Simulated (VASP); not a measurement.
# As2Se (Cmcm) in VASP: single point with PBE

Aim: the single point of As2Se with PBE.

All numbers are computed with VASP 6.6.1; they aren't measurements. Logs are shortened: lines on timing, memory, paths and dates and some standing lists are left out, and cuts for length are marked.

## (1) The cell of the first run

The structure is orthorhombic, space group Cmcm (No. 63). The conventional cell has a = 3.800 Å, b = 8.881 Å, c = 9.933 Å, α = 90.00°, β = 90.00°, γ = 90.00°. As (site symmetry m) has 1 Se at 2.43 Å and 2 As at 2.56 Å within 3.2 Å. Within 3.2 Å of Se (site symmetry m2m) lie 2 As at 2.43 Å.

## (2) Single point, PBE

INCAR reads:

```
  PREC = Accurate
  ENCUT = 500
  EDIFF = 1E-6
  ISMEAR = 0
  SIGMA = 0.2
  LREAL = F
  LASPH = T
  NELM = 120
  ALGO = Normal
  ISIF = 2
  LWAVE = F
  LCHARG = F
  GGA = PE
  NBANDS = 25
  GGA_COMPAT = F
```

KPOINTS reads:

```
regular mesh
0
Gamma
  5 5 2
```

POSCAR reads:

```
As2Se
1.0
    1.8998006992     -4.4406218390      0.0000000000
    1.8998006992      4.4406218390      0.0000000000
    0.0000000000      0.0000000000      9.9327624177
As Se
4 2
Direct
    0.1877319776      0.8122680224      0.4343295341
    0.1877319776      0.8122680224      0.0656704659
    0.8122680224      0.1877319776      0.9343295341
    0.8122680224      0.1877319776      0.5656704659
    0.3681494656      0.6318505344      0.2500000000
    0.6318505344      0.3681494656      0.7500000000
```

Potentials or basis: VASP PAW PBE potentials, release 64 (As, Se).

On the command line:

```bash
> cat potpaw_PBE.64/As/POTCAR potpaw_PBE.64/Se/POTCAR > POTCAR
> mpirun -np 1 vasp_std > vasp.out
```

OUTCAR:

```text
PREC = Accurate
   ENCUT = 500
   EDIFF = 1E-6
   ISMEAR = 0
   LREAL = F
   LASPH = T
   NELM = 120
   ISIF = 2
   GGA = PE

 ion  position               nearest neighbor table
   1  0.188  0.812  0.434-   5 2.43   4 2.56   4 2.56
   2  0.188  0.812  0.066-   5 2.43   3 2.56   3 2.56
   3  0.812  0.188  0.934-   6 2.43   2 2.56   2 2.56
   4  0.812  0.188  0.566-   6 2.43   1 2.56   1 2.56
   5  0.368  0.632  0.250-   1 2.43   2 2.43
   6  0.632  0.368  0.750-   3 2.43   4 2.43

  LATTYP: Found a base centered orthorhombic cell.
 ALAT       =     3.7996013984
 B/A-ratio  =     2.3374145724
 C/A-ratio  =     2.6141590594

  Lattice vectors:

 A1 = (   1.8998006992,  -4.4406218390,   0.0000000000)
 A2 = (   1.8998006992,   4.4406218390,   0.0000000000)
 A3 = (   0.0000000000,   0.0000000000,   9.9327624177)

Analysis of symmetry for initial positions (statically):
=====================================================================
 Subroutine PRICEL returns:
 Original cell was already a primitive cell.

 Routine SETGRP: Setting up the symmetry group for a
 base centered orthorhombic supercell.

 Subroutine GETGRP returns: Found  8 space group operations
 (whereof  4 operations were pure point group operations)
 out of a pool of  8 trial point group operations.

The static configuration has the point symmetry C_2h.
 The point group associated with its full space group is D_2h.

Analysis of symmetry for dynamics (positions and initial velocities):
=====================================================================
 Subroutine PRICEL returns:
 Original cell was already a primitive cell.

 Routine SETGRP: Setting up the symmetry group for a
 base centered orthorhombic supercell.

 Subroutine GETGRP returns: Found  8 space group operations
 (whereof  4 operations were pure point group operations)
 out of a pool of  8 trial point group operations.

The dynamic configuration has the point symmetry C_2h.
 The point group associated with its full space group is D_2h.

 Subroutine INISYM returns: Found  8 space group operations
 (whereof  4 operations are pure point group operations),
 and found     1 'primitive' translations

----------------------------------------------------------------------------------------

                                     Primitive cell

  volume of cell :     167.5915

  direct lattice vectors                    reciprocal lattice vectors
     1.899800699 -4.440621839  0.000000000     0.263185502 -0.112596843  0.000000000
     1.899800699  4.440621839  0.000000000     0.263185502  0.112596843  0.000000000
     0.000000000  0.000000000  9.932762418     0.000000000  0.000000000  0.100676927

  length of vectors
     4.829944618  4.829944618  9.932762418     0.286259772  0.286259772  0.100676927

  position of ions in fractional coordinates (direct lattice)
     0.187731978  0.812268022  0.434329534
     0.187731978  0.812268022  0.065670466
     0.812268022  0.187731978  0.934329534
     0.812268022  0.187731978  0.565670466
     0.368149466  0.631850534  0.250000000
     0.631850534  0.368149466  0.750000000

  ion indices of the primitive-cell ions
   primitive index   ion index
                 1           1
                 2           2
                 3           3
                 4           4
                 5           5
                 6           6

----------------------------------------------------------------------------------------

 KPOINTS: regular mesh

Automatic generation of k-mesh.
 Grid dimensions read from file:
 generate k-points for:    5    5    2

 Generating k-lattice:

  Cartesian coordinates                     Fractional coordinates (reciprocal lattice)
     0.052637100 -0.022519369  0.000000000     0.200000000  0.000000000  0.000000000
     0.052637100  0.022519369  0.000000000     0.000000000  0.200000000  0.000000000
     0.000000000  0.000000000  0.050338464     0.000000000  0.000000000  0.500000000

  Length of vectors
     0.057251954  0.057251954  0.050338464

  Shift w.r.t. Gamma in fractional coordinates (k-lattice)
     0.000000000  0.000000000  0.000000000

 Subroutine IBZKPT returns following result:
 ===========================================

 Found     18 irreducible k-points:

 Following reciprocal coordinates:
            Coordinates               Weight
  0.000000  0.000000  0.000000      1.000000
  0.200000  0.000000  0.000000      4.000000
  0.400000  0.000000  0.000000      4.000000
  0.200000  0.200000  0.000000      2.000000
  0.400000  0.200000  0.000000      4.000000
 -0.400000  0.200000  0.000000      4.000000
[... 10 lines left out ...]
  0.400000  0.400000  0.500000      2.000000
 -0.400000  0.400000  0.500000      2.000000
   k-points           NKPTS =     18   k-points in BZ     NKDIM =     18   number of bands    NBANDS=     25
   number of dos      NEDOS =    301   number of ions     NIONS =      6
   total plane-waves  NPLWV =  93312
   dimension x,y,z NGX =    36 NGY =   36 NGZ =   72
   dimension x,y,z NGXF=    72 NGYF=   72 NGZF=  144
   ions per type =               4   2
   NGX,Y,Z   is equivalent  to a cutoff of  12.39, 12.39, 12.05 a.u.
   NGXF,Y,Z  is equivalent  to a cutoff of  24.78, 24.78, 24.10 a.u.
 SYSTEM =  unknown system
   PREC   = accura    normal or accurate (medium, high low for compatibility)
   ISTART =      0    job   : 0-new  1-cont  2-samecut
   ICHARG =      2    charge: 1-file 2-atom 10-const
   ISPIN  =      1    spin polarized calculation?
   LNONCOLLINEAR =      F non collinear calculations
   LSORBIT =      F    spin-orbit coupling
   LASPH  =      T    aspherical Exc in radial PAW
   ENCUT  =  500.0 eV  36.75 Ry    6.06 a.u.   8.81  8.81 18.11*2*pi/ulx,y,z
   NELM   =    120;   NELMIN=  2; NELMDL= -5     # of ELM steps
   EDIFF  = 0.1E-05   stopping-criterion for ELM
   LREAL  =      F    real-space projection
   EDIFFG = 0.1E-04   stopping-criterion for IOM
   NSW    =      0    number of steps for IOM
   IBRION =     -1    ionic relax: 0-MD 1-quasi-New 2-CG
   NFREE  =      0    steps in history (QN), initial steepest desc. (CG)
   ISIF   =      2    stress and relaxation
   ISYM   =      2    0-nonsym 1-usesym 2-fastsym
   POTIM  = 0.5000    time-step for ionic-motion
   TEBEG  =    0.0;   TEEND  =   0.0 temperature during run
   PSTRESS=    0.0 pullay stress
   NELECT =      32.0000    total number of electrons
   NUPDOWN=      -1.0000    fix difference up-down
   EMIN   =  10.00;   EMAX   =-10.00  energy-range for DOS
   EFERMI =   0.00;   METHOD = LEGACY
   ISMEAR =     0;   SIGMA  =   0.20  broadening in eV -4-tet -1-fermi 0-gaus
   EFERMI_NEDOS =   21; number of points for ismear=-14 and -15
   IALGO  =     38    algorithm
   IMIX   =      4    mixing-type and parameters
     AMIX     =   0.40;   BMIX     =  1.00
     AMIX_MAG =   1.60;   BMIX_MAG =  1.00
  volume/ion in A,a.u.               =      27.93       188.49
  Fermi-wavevector in a.u.,A,eV,Ry     =   0.942701  1.781448 12.091309  0.888686
  Thomas-Fermi vector in A             =   2.070337
   LORBIT       =      0    0 simple, 1 ext, 2 COOP (PROOUT), +10 PAW based schemes
   GGA     = PE    functional components
   LHFCALC =     F    Hartree Fock is set to
   AEXX    =    0.0000 exact exchange contribution
   IVDW    =     0    specifies the selected vdW correction
   LEPSILON=     F    determine dielectric tensor
   LRPA    =     F    only Hartree local field effects (RPA)
 non-spin polarized calculation
 Gauss-broadening in eV      SIGMA  =   0.20
  energy-cutoff  :      500.00
  volume of cell :      167.59
 maximum number of plane-waves:      4276
   NGX = 17   NGY = 17   NGZ = 37

 number of electron      32.0000003 magnetization

 Free energy of the ion-electron system (eV)
  ---------------------------------------------------
  ext. energy  EPLUGINS =         0.00000000
  ---------------------------------------------------
  free energy    TOTEN  =       -25.68106362 eV

  energy without entropy =      -25.66166591  energy(sigma->0) =      -25.67136476

 E-fermi :   3.2047     XC(G=0):  -8.6676

 val. band max:        3.1271166143   @ k =  -0.2000   0.2000   0.0000
 cond. band min:       3.2408337995   @ k =  -0.4000   0.4000   0.0000
 fundamental gap:      0.1137171852
 Fermi energy:         3.2046550084

 k-point     1 :       0.0000    0.0000    0.0000
  band No.  band energies     occupation
      1     -11.8476      2.00000
      2     -10.9450      2.00000
      3     -10.2175      2.00000
      4      -8.1260      2.00000
      5      -5.9480      2.00000
      6      -4.8677      2.00000
[... 17 lines left out ...]
     24       5.8525      0.00000
     25       8.6419      0.00000

 k-point     2 :       0.2000    0.0000    0.0000
  band No.  band energies     occupation
      1     -11.6139      2.00000
      2     -10.8597      2.00000
      3      -9.8517      2.00000
      4      -7.9516      2.00000
      5      -6.2518      2.00000
      6      -5.2938      2.00000
[... 17 lines left out ...]
     24       6.4101      0.00000
     25       8.9731      0.00000

 k-point     3 :       0.4000    0.0000    0.0000
  band No.  band energies     occupation
      1     -11.0980      2.00000
      2     -10.7926      2.00000
      3      -8.8170      2.00000
      4      -7.4306      2.00000
      5      -7.3711      2.00000
      6      -6.3821      2.00000
[... 384 lines left out ...]
 k-point    17 :       0.4000    0.4000    0.5000
  band No.  band energies     occupation
      1     -11.1604      2.00000
      2     -11.1604      2.00000
      3      -8.8399      2.00000
      4      -8.8399      2.00000
      5      -6.1702      2.00000
      6      -6.1702      2.00000
[... 17 lines left out ...]
     24       7.1203      0.00000
     25       9.4830      0.00000

 k-point    18 :      -0.4000    0.4000    0.5000
  band No.  band energies     occupation
      1     -11.3415      2.00000
      2     -11.3415      2.00000
      3      -9.0706      2.00000
      4      -9.0706      2.00000
      5      -5.9304      2.00000
      6      -5.9304      2.00000
[... 17 lines left out ...]
     24       6.9492      0.00000
     25       9.0546      0.00000

------------------------ aborting loop because EDIFF is reached ----------------------------------------

  FORCE on cell =-STRESS in cart. coord.  units (eV):
  Direction    XX          YY          ZZ          XY          YZ          ZX
  --------------------------------------------------------------------------------------
  -------------------------------------------------------------------------------------
  Total       -0.2993814      0.7138023     -0.2995282      0.0000000      0.0000000      0.0000000
  in kB       -2.8620914      6.8239623     -2.8634951      0.0000000      0.0000000      0.0000000
  external PRESSURE =       0.3661253 kB  Pullay stress =       0.0000000 kB

 VOLUME and BASIS-vectors are now :
 -----------------------------------------------------------------------------
  energy-cutoff  :      500.00
  volume of cell :      167.59
      direct lattice vectors                 reciprocal lattice vectors
     1.899800699 -4.440621839  0.000000000     0.263185502 -0.112596843  0.000000000
     1.899800699  4.440621839  0.000000000     0.263185502  0.112596843  0.000000000
     0.000000000  0.000000000  9.932762418     0.000000000  0.000000000  0.100676927

 POSITION                                       TOTAL-FORCE (eV/Angst)
 -----------------------------------------------------------------------------------
      1.89980      2.77333      4.31409         0.000000      0.040214      0.022556
      1.89980      2.77333      0.65229         0.000000      0.040214     -0.022556
      1.89980     -2.77333      9.28047         0.000000     -0.040214      0.022556
      1.89980     -2.77333      5.61867         0.000000     -0.040214     -0.022556
      1.89980      1.17100      2.48319         0.000000     -0.027215      0.000000
      1.89980     -1.17100      7.44957         0.000000      0.027215     -0.000000
 -----------------------------------------------------------------------------------
    total drift:                               -0.000000     -0.000000      0.000000

  FREE ENERGIE OF THE ION-ELECTRON SYSTEM (eV)
  ---------------------------------------------------
  free  energy   TOTEN  =       -25.6810636166 eV

  energy  without entropy=      -25.6616659096  energy(sigma->0) =      -25.67136476
```

Run time: 64 s. Hardware: 1 thread of Intel Xeon (Emerald Rapids), shared host; peak memory 0.31 GiB.

Results:

```yaml
Free_energy: -25.6811 eV
Pressure: 0.0 GPa
Largest_force: 0.046 eV/Å
Band_gap_on_the_k_mesh: zero (bands 16 and 17 overlap by 0.19 eV)
```

Forces on the atoms (eV/Å):
```
As   0.000  0.040  0.023
As   0.000  0.040 -0.023
As   0.000 -0.040  0.023
As   0.000 -0.040 -0.023
Se   0.000 -0.027  0.000
Se   0.000  0.027  0.000
```

Stress tensor (GPa, compression positive):
```
-0.29  0.00  0.00
 0.00  0.68  0.00
 0.00  0.00 -0.29
```

The gap in the log of VASP goes by the Fermi energy; the results here count the filled bands.